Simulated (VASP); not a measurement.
A run of VASP 6.6.1:

The input INCAR:

```
PREC = Accurate
ENCUT = 750
EDIFF = 1E-6
ISMEAR = 0
SIGMA = 0.01
LREAL = F
LASPH = T
NELM = 120
ALGO = Normal
ISIF = 2
LWAVE = F
LCHARG = F
GGA = PE
NBANDS = 12
GGA_COMPAT = F
```

File KPOINTS:

```
regular mesh
0
Gamma
  3 3 3
```

File POSCAR:

```
LiBr
1.0
    0.0000000000      2.7506500000      2.7506500000
    2.7506500000      0.0000000000      2.7506500000
    2.7506500000      2.7506500000      0.0000000000
Li Br
1 1
Direct
    0.0293938936      0.0041012877     -0.0008390682
    0.4974470218      0.4996437842      0.5000728791
```

Potentials or basis: VASP PAW PBE potentials, release 64 (Li_sv, Br).

Command:

```sh
$ cat potpaw_PBE.64/Li_sv/POTCAR potpaw_PBE.64/Br/POTCAR > POTCAR
$ mpirun -np 1 vasp_std > vasp.out
```

Hardware: 1 thread of Intel Xeon 8259CL, on a shared host.

Estimate the wall time of this run.

Wall time 18 s on 1 thread of Intel Xeon 8259CL, on a shared host, peak memory 0.2 GiB. Counts: scf iterations 12, k points 14.
